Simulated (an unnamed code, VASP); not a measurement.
BeZn2Te3 in VASP and in the unnamed code

```xyz
6
Lattice="4.2539 0.0000 0.0000 -2.1269 3.6840 0.0000 0.0000 0.0000 10.4240" Properties=species:S:1:pos:R:3 pbc="T T T"
Be    0.0000    0.0000    0.0065
Zn    2.1269    1.2280    3.4137
Zn    0.0000    2.4560    7.0278
Te    0.0000    0.0000    2.4517
Te    0.0000    2.4560    9.6987
Te    2.1269    1.2280    6.0676
```

Alike in both runs: task relaxation of cell and atoms; functional PBE; k mesh 6 × 6 × 4; occupations gaussian, width 0.02 eV; no spin polarisation.

|  | VASP | unnamed code |
| --- | --- | --- |
| version | VASP 6.6.1 | unnamed code |
| potentials or method | VASP PAW PBE potentials, release 64 (Be, Zn, Te) | scalar-relativistic, plane waves, PAW |
| plane-wave cutoff (eV) | 600 | 420 |
| valence electrons in the cell | 44 | 74 |

The unnamed code gave:

| Property | Result |
| --- | --- |
| gap on the k mesh at the Fermi level, each at its own relaxed structure (eV) | 1.61 |
| relaxed volume (Å³/atom) | 27.21 |
| relaxed length of the cell vector where the two differ most in proportion (Å) | 4.251 |

Task: Which values does VASP return?

Result: gap on the k mesh at the Fermi level, each at its own relaxed structure (eV): 1.60; relaxed volume (Å³/atom): 27.26; relaxed length of the cell vector where the two differ most in proportion (Å): 4.254.

VASP's potentials hold 44 valence electrons a cell and the unnamed code's 74, so a difference there can come from the potentials and not from the codes.

Neither program's run includes spin-orbit coupling.

How long it took:

|  | VASP | unnamed code |
| --- | --- | --- |
| wall time | not given | 117 s |
| run on | 1 core | 1 thread |
| processor | virtual AMD Turin | Intel Xeon at 2.5 GHz (Skylake/Cascade Lake) |
| launch command | `mpirun -np 1 vasp_std > vasp.out` | `dft run input.yaml --threads 1 --pin off --max-ram 2560MiB --backend cpu --events-out ev --progress --plain --runs-dir out` |

Each run was timed once on a shared host, so it is rough. The unnamed code's time covers its whole relaxation, of 4 steps. The unnamed code was a development build.
